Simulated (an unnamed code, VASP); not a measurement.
**SrLi2SnS4: VASP beside the unnamed code**

The input POSCAR:

```
SrLi2SnS4
1.0
   -3.2739646598      3.2739646598      3.9324152901
    3.2739646598     -3.2739646598      3.9324152901
    3.2739646598      3.2739646598     -3.9324152901
Li Sr Sn S
2 1 1 4
Direct
    0.2500000000      0.7500000000      0.5000000000
    0.7500000000      0.2500000000      0.5000000000
    0.5000000000      0.5000000000      0.0000000000
    0.0000000000      0.0000000000      0.0000000000
    0.0368209321      0.0368209321      0.4152325976
    0.9631790679      0.3784116655      0.0000000000
    0.6215883345      0.6215883345      0.5847674024
    0.3784116655      0.9631790679      0.0000000000
```

INCAR.step1

```
SYSTEM = SrLi2SnS4
PREC = Accurate ; ENCUT = 520
ISMEAR = 0 ; SIGMA = 0.01
LREAL = .FALSE. ; LASPH = .TRUE.
NELM = 60 ; NBANDS = 37
GGA = PE ; ALGO = Normal
EDIFF = 1E-4 ; LWAVE = .TRUE.
LCHARG = .FALSE.
```

Contents of INCAR.step2:

```
SYSTEM = SrLi2SnS4
PREC = Accurate ; ENCUT = 520
EDIFF = 1E-6 ; ISMEAR = 0
SIGMA = 0.01 ; LREAL = .FALSE.
LASPH = .TRUE. ; NELM = 60
ALGO = Normal ; ISIF = 2
LWAVE = .FALSE. ; LCHARG = .FALSE.
METAGGA = R2SCAN ; LMIXTAU = .TRUE.
NBANDS = 37 ; ISTART = 1
```

File KPOINTS:

```
Automatic mesh
0
G
  4 4 4
  0 0 0
```

Input for the unnamed code:

```yaml
crystal:
  lattice:
    - [-3.2739646598, 3.2739646598, 3.9324152901]
    - [3.2739646598, -3.2739646598, 3.9324152901]
    - [3.2739646598, 3.2739646598, -3.9324152901]
  atoms:
    - { symbol: Li, position: [0.25, 0.75, 0.5] }
    - { symbol: Li, position: [0.75, 0.25, 0.5] }
    - { symbol: Sr, position: [0.5, 0.5, 0.0] }
    - { symbol: Sn, position: [0.0, 0.0, 0.0] }
    - { symbol: S, position: [0.0368209321, 0.0368209321, 0.4152325976] }
    - { symbol: S, position: [0.9631790679, 0.3784116655, 0.0] }
    - { symbol: S, position: [0.6215883345, 0.6215883345, 0.5847674024] }
    - { symbol: S, position: [0.3784116655, 0.9631790679, 0.0] }
kpoints:
  mp_grid: { grid: [4, 4, 4] }
hamiltonian:
  xc: r2scan
scf:
  occupations: { method: fixed }
  n_extra_bands: 6
output:
  forces: true
  stress: true
  eigenvalues: true
```

Alike in both runs: task single point; functional r2SCAN; k mesh 4 × 4 × 4; no spin polarisation.

|  | VASP | unnamed code |
| --- | --- | --- |
| version | VASP 6.6.1 | unnamed code |
| potentials or method | VASP PAW PBE potentials, release 64 (Li_sv, Sr_sv, Sn_d, S) | plane waves, PAW |
| plane-wave cutoff (eV) | 520 | 500 |
| occupations | gaussian, width 0.01 eV | fixed |
| valence electrons in the cell | 54 | 54 |

VASP gave:

```
gap on the k mesh at the Fermi level (eV) : 3.18
rms of the force components (eV/Å)        : 0.195
```

**Question.** What did the unnamed code give for the same quantities?

**Answer.** gap on the k mesh at the Fermi level (eV): 3.17; rms of the force components (eV/Å): 0.202.

VASP's potentials were made for PBE, not for r2SCAN. Atom by atom the forces differ by 0.007 eV/Å (rms over components).

Noted on VASP's run: the cutoff is under 1.25 times that of the potentials, so the pressure is a little rough.

Time and hardware:

|  | VASP | unnamed code |
| --- | --- | --- |
| wall time | not given | 8.1 s |
| run on | 1 core | 2 threads |
| processor | virtual AMD Turin | Arm Neoverse V1 |
| launch command | `mpirun -np 1 vasp_std > vasp.out` | `dft run input.yaml --threads 2 --pin off --max-ram 3686MiB --backend cpu --events-out ev --progress --plain --runs-dir out` |

Each time is that of a single run on a host shared with other jobs, which can slow it. A time includes anything else that the run computed. The unnamed code was a development build.
